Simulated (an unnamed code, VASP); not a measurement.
## Two plane-wave programs on Mg2C

INCAR

```
PREC     = Accurate       # precision mode
ENCUT    = 600            # plane-wave cutoff, eV
EDIFF    = 1E-7           # SCF threshold, eV
ISMEAR   = 0              # smearing method
SIGMA    = 0.1            # smearing width, eV
LREAL    = F              # projectors in reciprocal space
LASPH    = T              # aspherical terms in the spheres
NELM     = 100            # most SCF steps
ALGO     = Fast           # electronic algorithm
ISIF     = 3              # what is computed and relaxed
LWAVE    = F              # write WAVECAR
LCHARG   = F              # write CHGCAR
GGA      = PE             # functional
IBRION   = 2              # ionic algorithm
NSW      = 90             # ionic steps
EDIFFG   = -0.04          # ionic threshold
```

Contents of KPOINTS:

```
regular mesh
0
Gamma
  4 4 4
```

Contents of POSCAR:

```
Mg2C
1.0
    4.1347563337     -2.3447509980      0.0000000000
    4.1347563337      2.3447509980      0.0000000000
    0.0000000000      0.0000000000      4.5666584926
Mg C
4 2
Direct
    0.8900000000      0.4500000000      0.2500000000
    0.5500000000      0.1100000000      0.2500000000
    0.4500000000      0.8900000000      0.7500000000
    0.1100000000      0.5500000000      0.7500000000
    0.7800000000      0.2200000000      0.7500000000
    0.2200000000      0.7800000000      0.2500000000
```

Input for the unnamed code:

```yaml
crystal:
  lattice:
    - [4.1347563337, -2.344750998, 0.0]
    - [4.1347563337, 2.344750998, 0.0]
    - [0.0, 0.0, 4.5666584926]
  atoms:
    - { symbol: Mg, position: [0.89, 0.45, 0.25] }
    - { symbol: Mg, position: [0.55, 0.11, 0.25] }
    - { symbol: Mg, position: [0.45, 0.89, 0.75] }
    - { symbol: Mg, position: [0.11, 0.55, 0.75] }
    - { symbol: C, position: [0.78, 0.22, 0.75] }
    - { symbol: C, position: [0.22, 0.78, 0.25] }
basis:
  ecutwfc: 420
kpoints:
  mp_grid: { grid: [4, 4, 4] }
hamiltonian:
  xc: pbe
scf:
  occupations: { method: gaussian, width: 0.1 }
  lower_state_search: "off"
output:
  forces: true
  stress: true
  eigenvalues: true
relax:
  adjacent_minimum: "off"
  f_tol: 0.04
  max_steps: 70
  cell: { stress_tol: 0.4 }
```

Alike in both runs: task relaxation of cell and atoms; functional PBE; k mesh 4 × 4 × 4; occupations gaussian, width 0.1 eV; no spin polarisation.

|  | VASP | unnamed code |
| --- | --- | --- |
| version | VASP 6.6.1 | unnamed code |
| potentials or method | VASP PAW PBE potentials, release 64 (Mg, C) | scalar-relativistic, plane waves, PAW |
| plane-wave cutoff (eV) | 600 | 420 |
| valence electrons in the cell | 16 | 48 |

|  | VASP | unnamed code | unnamed code less VASP |
| --- | --- | --- | --- |
| gap on the k mesh at the Fermi level, each at its own relaxed structure (eV) | none | none | - |
| relaxed volume (Å³/atom) | 14.80 | 14.93 | +0.130 |
| relaxed length of the cell vector where the two differ most in proportion (Å) | 4.381 | 3.704 | -0.6768 |

A gap of «none» marks a metal or a gap that the smearing closes. One of these differences is far larger than is usual between the two programs; its cause wasn't traced. VASP's potentials hold 16 valence electrons a cell and the unnamed code's 48, so a difference there can come from the potentials and not from the codes.

The k mesh is coarse, so the values compare programs but aren't converged.

Run times:

|  | unnamed code | VASP |
| --- | --- | --- |
| wall time | 60 s | not given |
| run on | 1 thread | 1 core |
| processor | Arm Neoverse V1 | virtual AMD Turin |
| launch command | `dft run input.yaml --threads 1 --pin off --max-ram 2560MiB --backend cpu --events-out ev --progress --plain --runs-dir out` | `mpirun -np 1 vasp_std > vasp.out` |

Each run was timed once on a host shared with other jobs, which can slow it. The unnamed code's time covers its whole relaxation, of 18 steps. The unnamed code was a development build.
